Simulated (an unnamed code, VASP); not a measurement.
# Two plane-wave programs on Na4N

```
CELL_PARAMETERS angstrom
4.92327 -0.07508 0.12089
1.80389 5.11673 0.11830
0.68706 0.33543 9.76178
ATOMIC_POSITIONS crystal
Na 0.58958 0.30026 0.65700
Na 0.26095 0.64378 0.21710
Na 0.94719 0.41985 0.95016
Na 0.43815 0.93949 0.44489
Na 0.58249 0.02751 0.06497
Na 0.01387 0.55157 0.52383
Na 0.21909 0.86974 0.85273
Na 0.87136 0.24667 0.28019
N 0.49621 0.47701 0.43241
N 0.08112 0.02412 0.07672
```

Change from the starting cell: the structure that the rattled cell fell into.

Alike in both runs: functional PBE; k mesh 4 × 4 × 2; occupations gaussian, width 0.1 eV; no spin polarisation.

The unnamed code relaxed the structure, and its values are those at the end. VASP's run is a single point on that final structure, the one shown.

|  | VASP | unnamed code |
| --- | --- | --- |
| version | VASP 6.6.1 | unnamed code |
| potentials or method | VASP PAW PBE potentials, release 64 (Na_pv, N), cutoff 520 eV | scalar-relativistic, plane waves, PAW |
| valence electrons in the cell | 66 | 82 |

|  | VASP | unnamed code | unnamed code less VASP |
| --- | --- | --- | --- |
| gap on the k mesh at the Fermi level (eV) | none | none | - |
| pressure (GPa) | 0.1 | 0.1 | -0.05 |
| rms of the force components (eV/Å) | 0.016 | 0.014 | -0.0021 |

A gap of «none» marks a metal or a gap that the smearing closes. VASP's potentials hold 66 valence electrons a cell and the unnamed code's 82, so a difference there can come from the potentials and not from the codes.

How long it took:

- unnamed code: 111 s of wall time on 1 thread of an AMD EPYC 7R43 (Zen 3), started by `dft run input.yaml --threads 1 --pin off --max-ram 2048MiB --backend cpu --events-out ev --progress --plain --runs-dir out`.

Each time is that of a single run on a shared host, so it is rough. The unnamed code's time covers its whole relaxation, of 7 steps. The unnamed code was a development build.
